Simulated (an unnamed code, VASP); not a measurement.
## Ca4YB4 in VASP and in the unnamed code

Contents of INCAR:

```
PREC = Accurate
ENCUT = 520
EDIFF = 1E-7
ISMEAR = 0
SIGMA = 0.1
LREAL = False
LASPH = True
NELM = 80
ALGO = Fast
ISIF = 2
LWAVE = False
LCHARG = False
GGA = PE
NBANDS = 42
```

Contents of KPOINTS:

```
regular mesh
0
Gamma
  4 4 4
```

File POSCAR:

```
Ca4YB4
1.0
    5.6708369624     -2.5864173409      0.0000000000
    5.6708369624      2.5864173409      0.0000000000
   -0.2010548258      0.0000000000      6.2265482983
Ca Y B
4 1 4
Direct
    0.3469626147      0.3469626147      0.2209490730
    0.6530373853      0.6530373853      0.7790509270
    0.3428100170      0.3428100170      0.7652569940
    0.6571899830      0.6571899830      0.2347430060
    0.0000000000      0.0000000000      0.5000000000
    0.8717493355      0.8717493355      0.0121506401
    0.1282506645      0.1282506645      0.9878493599
    0.1604698210      0.8395301790      0.0000000000
    0.8395301790      0.1604698210      0.0000000000
```

Input for the unnamed code:

```yaml
crystal:
  lattice:
    - [5.6708369624, -2.5864173409, 0.0]
    - [5.6708369624, 2.5864173409, 0.0]
    - [-0.2010548258, 0.0, 6.2265482983]
  atoms:
    - { symbol: Ca, position: [0.3469626147, 0.3469626147, 0.220949073] }
    - { symbol: Ca, position: [0.6530373853, 0.6530373853, 0.779050927] }
    - { symbol: Ca, position: [0.342810017, 0.342810017, 0.765256994] }
    - { symbol: Ca, position: [0.657189983, 0.657189983, 0.234743006] }
    - { symbol: "Y", position: [0.0, 0.0, 0.5] }
    - { symbol: B, position: [0.8717493355, 0.8717493355, 0.0121506401] }
    - { symbol: B, position: [0.1282506645, 0.1282506645, 0.9878493599] }
    - { symbol: B, position: [0.160469821, 0.839530179, 0.0] }
    - { symbol: B, position: [0.839530179, 0.160469821, 0.0] }
basis:
  ecutwfc: 420
kpoints:
  mp_grid: { grid: [4, 4, 4] }
hamiltonian:
  xc: pbe
scf:
  occupations: { method: gaussian, width: 0.1 }
  lower_state_search: "off"
output:
  forces: true
  stress: true
  eigenvalues: true
```

Change from the starting cell: the structure that the rattled cell fell into.

Alike in both runs: task single point; functional PBE; k mesh 4 × 4 × 4; occupations gaussian, width 0.1 eV; no spin polarisation.

```csv
,VASP,unnamed code
version,VASP 6.6.1,unnamed code
potentials or method,"VASP PAW PBE potentials, release 64 (Ca_sv, Y_sv, B)","scalar-relativistic, plane waves, PAW"
plane-wave cutoff (eV),520,420
valence electrons in the cell,63,63
```

The unnamed code gave:

```
gap on the k mesh at the Fermi level (eV)                     : none
pressure (GPa)                                                : 0.2
traceless stress, the component that is largest in VASP (GPa) : 0.23
rms of the force components (eV/Å)                            : 0.029
```

Question: Estimate VASP's values.

Answer: gap on the k mesh at the Fermi level (eV): none; pressure (GPa): 0.3; traceless stress, the component that is largest in VASP (GPa): 0.24; rms of the force components (eV/Å): 0.036.

Atom by atom the forces differ by 0.010 eV/Å (rms over components). A gap of «none» marks a metal or a gap that the smearing closes.

Run times:

- unnamed code: 6.1 s of wall time on 1 thread of an Intel Xeon Platinum 8581C (Emerald Rapids), started by `dft run input.yaml --threads 1 --pin off --max-ram 2560MiB --backend cpu --events-out ev --progress --plain --runs-dir out`.

Each run was timed once on a host shared with other jobs, which can slow it. A run may also have computed things that aren't shown. The unnamed code was a development build.
